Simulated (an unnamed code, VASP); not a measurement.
## One calculation of GaP, two programs

```xyz
6
Lattice="3.8121 0.0000 0.0000 0.0000 5.3911 0.0000 0.0000 0.0000 19.8121" Properties=species:S:1:pos:R:3 pbc="T T T"
Ga    0.9530    0.4776    8.3420
Ga    2.8590    3.5996    9.9061
Ga    0.9530    0.4776   11.4700
P     2.8590    4.7026    7.7913
P     0.9530    2.2132    9.9060
P     2.8590    4.7026   12.0208
```

Alike in both runs: functional LDA; k mesh 8 × 6 × 1; occupations fermi-dirac, width 0.02 eV; no spin polarisation.

The unnamed code relaxed the structure, and its values are those at the end. VASP's run is a single point on that final structure, the one shown.

|  | VASP | unnamed code |
| --- | --- | --- |
| version | VASP 6.6.1 | unnamed code |
| potentials or method | VASP PAW LDA potentials, release 64 (Ga_d, P), cutoff 520 eV | all-electron LAPW, scalar-relativistic |

The unnamed code gave:

* rms of the force components (eV/Å): 0.001

Task: Estimate VASP's values.

Result: rms of the force components (eV/Å): 0.004.

LDA's correlation is that of Perdew and Zunger in VASP and of Perdew and Wang (1992) in the unnamed code. The unnamed code ran all-electron here, and VASP with PAW potentials.

Run times:

- unnamed code: 118 s of wall time on 2 threads of an Intel Xeon 6975P-C (Granite Rapids), started by `dft run input.yaml --threads 2 --pin off --max-ram 4096MiB --backend cpu --events-out ev --progress --plain --runs-dir out`.

Each run was timed once on a shared host, so it is rough. The unnamed code's time covers its whole relaxation, of 2 steps. The unnamed code was a development build.
